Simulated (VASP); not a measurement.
# ZnO in VASP: a series of runs

Runs on ZnO. Level: LDA. Tasks: single point.

Everything below comes from runs of VASP 6.6.1. Logs are shortened: lines on timing, memory, paths and dates and some standing lists are left out, and cuts for length are marked.

## (1) The cell of the first run

The cell holds a slab with vacuum, 2 atoms: a = 3.190 Å, b = 3.190 Å, c = 28.000 Å, α = 90.00°, β = 90.00°, γ = 120.00°.

## (2) Single point, LDA

The input, INCAR:

```
SYSTEM = ZnO
  PREC = Accurate
  ENCUT = 520
  EDIFF = 1E-6
  ISMEAR = 0
  SIGMA = 0.1
  LREAL = .False.
  LASPH = .True.
  NELM = 120
  ALGO = Normal
  ISIF = 2
  LWAVE = .False.
  LCHARG = .True.
  LDIPOL = .True.
  IDIPOL = 3
  DIPOL = 0.5 0.5 0.500
  GGA = CA
  LELF = .True.
  LVHAR = .True.
  LVACPOTAV = .True.
  NBANDS = 16
  GGA_COMPAT = .False.
  NELMDL = -8
```

The input, KPOINTS:

```
Automatic mesh
0
Gamma
  9 9 1
  0 0 0
```

The input, POSCAR:

```
ZnO
1.0
    3.1904657967      0.0000000000      0.0000000000
   -1.5952328984      2.7630244299      0.0000000000
    0.0000000000      0.0000000000     28.0000000000
Zn O
1 1
Direct
    0.3333333333      0.6666666667      0.5067142857
    0.6666666667      0.3333333333      0.4932857143
```

Potentials or basis: VASP PAW LDA potentials, release 64 (Zn, O).

Started as:

```sh
$ cat potpaw_LDA.64/Zn/POTCAR potpaw_LDA.64/O/POTCAR > POTCAR
$ mpirun -np 1 vasp_std > vasp.out
```

OUTCAR:

```text
SYSTEM = ZnO
   PREC = Accurate
   ENCUT = 520
   EDIFF = 1E-6
   ISMEAR = 0
   LREAL = .False.
   LASPH = .True.
   NELM = 120
   ISIF = 2
   GGA = CA
   NELMDL = -8

 ion  position               nearest neighbor table
   1  0.333  0.667  0.507-   2 1.88   2 1.88   2 1.88
   2  0.667  0.333  0.493-   1 1.88   1 1.88   1 1.88

  LATTYP: Found a hexagonal cell.
 ALAT       =     3.1904657967
 C/A-ratio  =     8.7761479935

  Lattice vectors:

 A1 = (   3.1904657967,   0.0000000000,   0.0000000000)
 A2 = (  -1.5952328984,   2.7630244299,   0.0000000000)
 A3 = (   0.0000000000,   0.0000000000,  28.0000000000)

Analysis of symmetry for initial positions (statically):
=====================================================================
 Subroutine PRICEL returns:
 Original cell was already a primitive cell.

 Routine SETGRP: Setting up the symmetry group for a
 hexagonal supercell.

 Subroutine GETGRP returns: Found  6 space group operations
 (whereof  6 operations were pure point group operations)
 out of a pool of 24 trial point group operations.

The static configuration has the point symmetry C_3v.

Analysis of symmetry for dynamics (positions and initial velocities):
=====================================================================
 Subroutine PRICEL returns:
 Original cell was already a primitive cell.

 Routine SETGRP: Setting up the symmetry group for a
 hexagonal supercell.

 Subroutine GETGRP returns: Found  6 space group operations
 (whereof  6 operations were pure point group operations)
 out of a pool of 24 trial point group operations.

The dynamic configuration has the point symmetry C_3v.

 Subroutine INISYM returns: Found  6 space group operations
 (whereof  6 operations are pure point group operations),
 and found     1 'primitive' translations

----------------------------------------------------------------------------------------

                                     Primitive cell

  volume of cell :     246.8294

  direct lattice vectors                    reciprocal lattice vectors
     3.190465797  0.000000000  0.000000000     0.313433857  0.180961122  0.000000000
    -1.595232898  2.763024430  0.000000000     0.000000000  0.361922243  0.000000000
     0.000000000  0.000000000 28.000000000     0.000000000  0.000000000  0.035714286

  length of vectors
     3.190465797  3.190465797 28.000000000     0.361922243  0.361922243  0.035714286

[... 69 lines left out ...]
   EDIFFG = 0.1E-04   stopping-criterion for IOM
   NSW    =      0    number of steps for IOM
   IBRION =     -1    ionic relax: 0-MD 1-quasi-New 2-CG
   NFREE  =      0    steps in history (QN), initial steepest desc. (CG)
   ISIF   =      2    stress and relaxation
   ISYM   =      2    0-nonsym 1-usesym 2-fastsym
   POTIM  = 0.5000    time-step for ionic-motion
   TEBEG  =    0.0;   TEEND  =   0.0 temperature during run
   PSTRESS=    0.0 pullay stress
   NELECT =      18.0000    total number of electrons
   NUPDOWN=      -1.0000    fix difference up-down
   EMIN   =  10.00;   EMAX   =-10.00  energy-range for DOS
   EFERMI =   0.00;   METHOD = LEGACY
   ISMEAR =     0;   SIGMA  =   0.10  broadening in eV -4-tet -1-fermi 0-gaus
   EFERMI_NEDOS =   21; number of points for ismear=-14 and -15
   IALGO  =     38    algorithm
   IMIX   =      4    mixing-type and parameters
     AMIX     =   0.40;   BMIX     =  1.00
     AMIX_MAG =   1.60;   BMIX_MAG =  1.00
  volume/ion in A,a.u.               =     123.41       832.84
  Fermi-wavevector in a.u.,A,eV,Ry     =   0.683964  1.292505  6.364901  0.467807
  Thomas-Fermi vector in A             =   1.763480
   LORBIT       =      0    0 simple, 1 ext, 2 COOP (PROOUT), +10 PAW based schemes
   GGA     = CA    functional components
   LHFCALC =     F    Hartree Fock is set to
   AEXX    =    0.0000 exact exchange contribution
   IVDW    =     0    specifies the selected vdW correction
   LEPSILON=     F    determine dielectric tensor
   LRPA    =     F    only Hartree local field effects (RPA)
 non-spin polarized calculation
 Gauss-broadening in eV      SIGMA  =   0.10
  energy-cutoff  :      520.00
  volume of cell :      246.83
 maximum number of plane-waves:      6678
 NGX is ok and might be reduce to    24
   NGX = 11   NGY = 11   NGZ =105

 number of electron      17.9999995 magnetization

 dipolmoment           0.000000      0.000000     -0.112472 electrons x Angstroem

 Free energy of the ion-electron system (eV)
  ---------------------------------------------------
  ext. energy  EPLUGINS =         0.00000000
  ---------------------------------------------------
  free energy    TOTEN  =        -9.61897730 eV

  energy without entropy =       -9.61897730  energy(sigma->0) =       -9.61897730

 E-fermi :  -4.5618     XC(G=0):  -1.5843

 val. band max:       -4.9918568738   @ k =   0.0000   0.0000   0.0000
 cond. band min:      -3.5585732265   @ k =   0.0000   0.0000   0.0000
 fundamental gap:      1.4332836473
 Fermi energy:        -4.5618126968

 k-point     1 :       0.0000    0.0000    0.0000
  band No.  band energies     occupation
      1     -22.4265      2.00000
      2     -11.3426      2.00000
      3     -11.3426      2.00000
      4     -10.2198      2.00000
      5      -9.9438      2.00000
      6      -9.9438      2.00000
[... 205 lines left out ...]
      3     -10.5982      2.00000
      4     -10.4200      2.00000
      5      -9.9589      2.00000
      6      -9.2786      2.00000
[... 8 lines left out ...]
     15       5.9873      0.00000
     16       6.1670      0.00000

------------------------ aborting loop because EDIFF is reached ----------------------------------------

  FORCE on cell =-STRESS in cart. coord.  units (eV):
  Direction    XX          YY          ZZ          XY          YZ          ZX
  --------------------------------------------------------------------------------------
  -------------------------------------------------------------------------------------
  Total       -0.5097604     -0.5097604     -0.5176342      0.0000000      0.0000000      0.0000000
  in kB       -3.3088712     -3.3088712     -3.3599802      0.0000000      0.0000000      0.0000000
  external PRESSURE =      -3.3259075 kB  Pullay stress =       0.0000000 kB

 VOLUME and BASIS-vectors are now :
 -----------------------------------------------------------------------------
  energy-cutoff  :      520.00
  volume of cell :      246.83
      direct lattice vectors                 reciprocal lattice vectors
     3.190465797  0.000000000  0.000000000     0.313433857  0.180961122  0.000000000
    -1.595232898  2.763024430  0.000000000     0.000000000  0.361922243  0.000000000
     0.000000000  0.000000000 28.000000000     0.000000000  0.000000000  0.035714286

 POSITION                                       TOTAL-FORCE (eV/Angst)
 -----------------------------------------------------------------------------------
     -0.00000      1.84202     14.18800         0.000000     -0.000000     -1.330464
      1.59523      0.92101     13.81200        -0.000000      0.000000      1.330464
 -----------------------------------------------------------------------------------
    total drift:                                0.000001     -0.000001      0.001601

  FREE ENERGIE OF THE ION-ELECTRON SYSTEM (eV)
  ---------------------------------------------------
  free  energy   TOTEN  =        -9.6189773043 eV

  energy  without entropy=       -9.6189773043  energy(sigma->0) =       -9.61897730

 vacuum level on the upper side and lower side of the slab        -0.523         1.786
```

stdout:

```text
POSCAR found type information on POSCAR ZnO
 POSCAR found :  2 types and       2 ions
 scaLAPACK will be used
 LDA part: xc-table for (Slater(with rela. corr.)+CA(PZ))
 , standard interpolation
 POSCAR, INCAR and KPOINTS ok, starting setup
 FFT: planning ... GRIDC
 FFT: planning ... GRID_SOFT
 FFT: planning ... GRID
 WAVECAR not read
 entering main loop
 -----------------------------------------------------------------------------
|                                                                             |
|           W    W    AA    RRRRR   N    N  II  N    N   GGGG   !!!           |
|           W    W   A  A   R    R  NN   N  II  NN   N  G    G  !!!           |
|           W    W  A    A  R    R  N N  N  II  N N  N  G       !!!           |
|           W WW W  AAAAAA  RRRRR   N  N N  II  N  N N  G  GGG   !            |
|           WW  WW  A    A  R   R   N   NN  II  N   NN  G    G                |
|           W    W  A    A  R    R  N    N  II  N    N   GGGG   !!!           |
|                                                                             |
|     Did not find any points to average over, which means that no vacuum     |
|     field-free region was found. Please increase the size of  your cell     |
|     in the dimension of the dipole correction to obtain accurate            |
|     workfunction values.                                                    |
|                                                                             |
 -----------------------------------------------------------------------------
```

Run time: 81 s. Hardware: 1 thread of Intel Xeon 8481C, shared host; peak memory 0.28 GiB.

What came out:

```yaml
Free_energy: -9.6190 eV
Largest_force: 1.330 eV/Å
Band_gap_on_the_k_mesh: 1.43 eV
```

Forces in eV/Å, atoms in the order of the input:
```
Zn   0.000  0.000 -1.330
O    0.000  0.000  1.330
```

## (3) Single point, LDA

The input, INCAR:

```
PREC = Accurate
ENCUT = 520
EDIFF = 1E-6
ISMEAR = 0
SIGMA = 0.1
LREAL = F
LASPH = T
NELM = 120
ALGO = Normal
ISIF = 2
LWAVE = F
LCHARG = F
LDIPOL = T
IDIPOL = 3
DIPOL = 0.5 0.5 0.500
NBANDS = 16
GGA_COMPAT = F
NELMDL = -8
```

The input, KPOINTS:

```
Automatic mesh
0
Gamma
  6 6 1
```

POSCAR is that of step 2.

Potentials or basis: VASP PAW LDA potentials, release 64 (Zn, O).

Started as:

```sh
$ cat potpaw_LDA.64/Zn/POTCAR potpaw_LDA.64/O/POTCAR > POTCAR
$ mpirun -np 1 vasp_std > vasp.out
```

Run time: 38 s. Hardware: 1 thread of Intel Xeon (Emerald Rapids), shared host; peak memory 0.27 GiB.

It converged, with:

```
Free energy            : -9.6173 eV
Largest force          : 1.328 eV/Å
Band gap on the k mesh : 1.43 eV
```

Forces in eV/Å, atoms in the order of the input:
```
Zn   0.000  0.000 -1.328
O    0.000  0.000  1.328
```

Levels at points of the mesh, in eV from the valence-band top:
```
           k point  band 6  band 7  band 8  band 9  band 10  band 11  band 12  band 13
(0.00, 0.00, 0.00)   -4.95   -2.88    0.00    0.00     1.43     4.24     4.71     5.44
(0.50, 0.00, 0.00)   -4.79   -4.09   -1.75   -1.17     4.69     6.24     8.64     9.33
```
